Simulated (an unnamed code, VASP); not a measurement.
**Ba2Zr3Al8O8 in VASP and in the unnamed code**

```
Zr O Ba Al
1.0
     4.22721    0.00000    0.00000
     0.00000    4.22721    0.00000
     0.00000    0.00000   28.20524
Zr O Ba Al
3 8 2 8
Cartesian
  2.1136 2.1136 6.2027
  2.1136 2.1136 10.3337
  2.1136 2.1136 14.5282
  0.0000 2.1136 6.1617
  2.1136 0.0000 6.1617
  2.1136 2.1136 8.1862
  0.0000 2.1136 10.3312
  2.1136 0.0000 10.3312
  2.1136 2.1136 12.4234
  0.0000 2.1136 14.5273
  2.1136 0.0000 14.5273
  0.0000 0.0000 8.0798
  0.0000 0.0000 12.3920
  0.0000 2.1136 16.4769
  2.1136 0.0000 16.4769
  2.1136 2.1136 18.2084
  0.0000 0.0000 18.2431
  0.0000 2.1136 20.0523
  2.1136 0.0000 20.0523
  2.1136 2.1136 21.9433
  0.0000 0.0000 21.9528
```

Alike in both runs: functional PBE; k mesh 8 × 8 × 1; occupations methfessel-paxton of order 1, width 0.1 eV; no spin polarisation.

The unnamed code relaxed the structure, and its values are those at the end. VASP's run is a single point on that final structure, the one shown.

|  | VASP | unnamed code |
| --- | --- | --- |
| version | VASP 6.6.1 | unnamed code |
| potentials or method | VASP PAW PBE potentials, release 64 (Zr_sv, O, Ba_sv, Al) | scalar-relativistic, plane waves, PAW |
| plane-wave cutoff (eV) | 520 | 420 |
| valence electrons in the cell | 128 | 128 |

The unnamed code gave:

| Property | Result |
| --- | --- |
| gap on the k mesh at the Fermi level (eV) | none |
| rms of the force components (eV/Å) | 0.003 |

Q: Estimate VASP's values.

A: gap on the k mesh at the Fermi level (eV): none; rms of the force components (eV/Å): 0.020.

A gap of «none» marks a metal or a gap that the smearing closes. The functional is the same, so the differences come from potentials, cutoffs and numerics. The unnamed code's warnings: vacuum below fermi, vacuum density over bound, xc potential rough in thin density.

Neither program's run includes spin-orbit coupling.

Run times:

|  | VASP | unnamed code |
| --- | --- | --- |
| wall time | not given | 151 s |
| run on | 1 core | 4 threads |
| processor | virtual AMD Turin | Arm Neoverse V2 |
| launch command | `mpirun -np 1 vasp_std > vasp.out` | `dft run input.yaml --threads 4 --pin off --max-ram 12288MiB --backend cpu --events-out ev --progress --plain --runs-dir out` |

Each run was timed once on a shared host, so it is rough. The unnamed code's time covers its whole relaxation, of 5 steps. The unnamed code was a development build.
